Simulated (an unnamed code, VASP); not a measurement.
**One calculation of Rb, two programs**

Contents of POSCAR:

```
Rb
1.0
   -2.8677202310      2.8677202310      2.8677202310
    2.8677202310     -2.8677202310      2.8677202310
    2.8677202310      2.8677202310     -2.8677202310
Rb
1
Direct
    0.0000000000      0.0000000000      0.0000000000
```

The input INCAR.step1:

```
PREC = Accurate ; ENCUT = 520
ISMEAR = 0 ; SIGMA = 0.2
LREAL = False ; LASPH = True
NELM = 60 ; NBANDS = 10
GGA = PE ; ALGO = Normal
EDIFF = 1E-4 ; LWAVE = True
LCHARG = False
```

INCAR.step2

```
PREC = Accurate ; ENCUT = 520
EDIFF = 1E-6 ; ISMEAR = 0
SIGMA = 0.2 ; LREAL = False
LASPH = True ; NELM = 60
ALGO = Normal ; ISIF = 2
LWAVE = False ; LCHARG = False
METAGGA = R2SCAN ; LMIXTAU = True
NBANDS = 10 ; ISTART = 1
```

File KPOINTS:

```
regular mesh
0
Gamma
  8 8 8
```

Input for the unnamed code:

```yaml
crystal:
  lattice:
    - [-2.867720231, 2.867720231, 2.867720231]
    - [2.867720231, -2.867720231, 2.867720231]
    - [2.867720231, 2.867720231, -2.867720231]
  atoms:
    - { symbol: Rb, position: [0.0, 0.0, 0.0] }
hamiltonian:
  xc: r2scan
  pseudopotentials:
    kind: paw
    paw:
      Rb: "pseudopotentials/Rb.paw"
basis:
  ecutwfc: 500
  fft_grid_basis: typed
kpoints:
  mp_grid: { grid: [8, 8, 8], shift: [0, 0, 0] }
magnetization:
  spin_polarized: false
scf:
  occupations: { method: gaussian, width: 0.2 }
  lower_state_search: "off"
output:
  stress: true
  write_density: true
  write_potential: true
  elf: true
  volumetric_format: npy
```

Alike in both runs: task single point; functional r2SCAN; k mesh 8 × 8 × 8; occupations gaussian, width 0.2 eV; no spin polarisation.

|  | VASP | unnamed code |
| --- | --- | --- |
| version | VASP 6.6.1 | unnamed code |
| potentials or method | VASP PAW PBE potentials, release 64 (Rb_sv) | plane waves (500 eV) with PAW, scalar-relativistic |
| plane-wave cutoff (eV) | 520 | 500 |
| valence electrons in the cell | 9 | 9 |

|  | VASP | unnamed code | unnamed code less VASP |
| --- | --- | --- | --- |
| pressure (GPa) | 0.0 | 0.0 | -0.01 |

VASP's potentials were made for PBE, not for r2SCAN.

Time and hardware:

|  | unnamed code | VASP |
| --- | --- | --- |
| wall time | 3.2 s | not given |
| run on | 2 threads | 1 core |
| processor | Arm Neoverse V1 | Intel Xeon 6975P-C (Granite Rapids) |
| launch command | `dft run input.yaml --threads 2 --pin off --max-ram 5120MiB --backend cpu --events-out ev --progress --plain --runs-dir out` | `mpirun -np 1 vasp_std > vasp.out` |

Each run was timed once on a shared host, so it is rough. A run may also have computed things that aren't shown. The unnamed code was a development build.
